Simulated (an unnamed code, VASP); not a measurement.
**One calculation of BaTiO3, two programs**

File INCAR:

```
SYSTEM = BaTiO3
PREC = Accurate
ENCUT = 1340
EDIFF = 1E-6
ISMEAR = 0
SIGMA = 0.05
LREAL = .FALSE.
LASPH = .TRUE.
NELM = 120
ALGO = Normal
ISIF = 2
LWAVE = .FALSE.
LCHARG = .FALSE.
GGA = PS
NBANDS = 28
GGA_COMPAT = .FALSE.
```

KPOINTS

```
Automatic mesh
0
G
  6 6 6
  0 0 0
```

File POSCAR:

```
BaTiO3
1.0
    4.0060000000      0.0600900000      0.0600900000
    0.0600900000      4.0060000000      0.0600900000
    0.0600900000      0.0600900000      4.0060000000
Ba Ti O
1 1 3
Direct
    0.5000000000      0.5000000000      0.5000000000
    0.0000000000      0.0000000000      0.0000000000
    0.5000000000      0.0000000000      0.0000000000
    0.0000000000      0.5000000000      0.0000000000
    0.0000000000      0.0000000000      0.5000000000
```

Input for the unnamed code:

```yaml
crystal:
  lattice:
    - [4.006, 0.060090000000000005, 0.060090000000000005]
    - [0.060090000000000005, 4.006, 0.060090000000000005]
    - [0.060090000000000005, 0.060090000000000005, 4.006]
  atoms:
    - { symbol: Ba, position: [0.5, 0.5, 0.5] }
    - { symbol: Ti, position: [0.0, 0.0, 0.0] }
    - { symbol: O, position: [0.5, 0.0, 0.0] }
    - { symbol: O, position: [0.0, 0.5, 0.0] }
    - { symbol: O, position: [0.0, 0.0, 0.5] }
basis:
  ecutwfc: 550.0
kpoints:
  mp_grid:
    grid: [6, 6, 6]
hamiltonian:
  xc: pbesol
scf:
  occupations:
    method: gaussian
    width: 0.05
output:
  stress: true
```

Alike in both runs: task single point; functional PBEsol; k mesh 6 × 6 × 6; occupations gaussian, width 0.05 eV; no spin polarisation.

|  | VASP | unnamed code |
| --- | --- | --- |
| version | VASP 6.6.1 | unnamed code |
| potentials or method | VASP PAW PBE potentials, release 64 (Ba_sv, Ti_sv, O_h), cutoff 1340 eV | plane waves, PAW |
| valence electrons in the cell | 40 | 40 |

```tsv
	VASP	unnamed code	unnamed code less VASP
pressure (GPa)	-2.6	-4.4	-1.72
traceless stress, the component that is largest in VASP (GPa)	-3.67	-3.54	+0.123
```

VASP's potentials were made for PBE, not for PBEsol.

Spin-orbit coupling is off throughout.
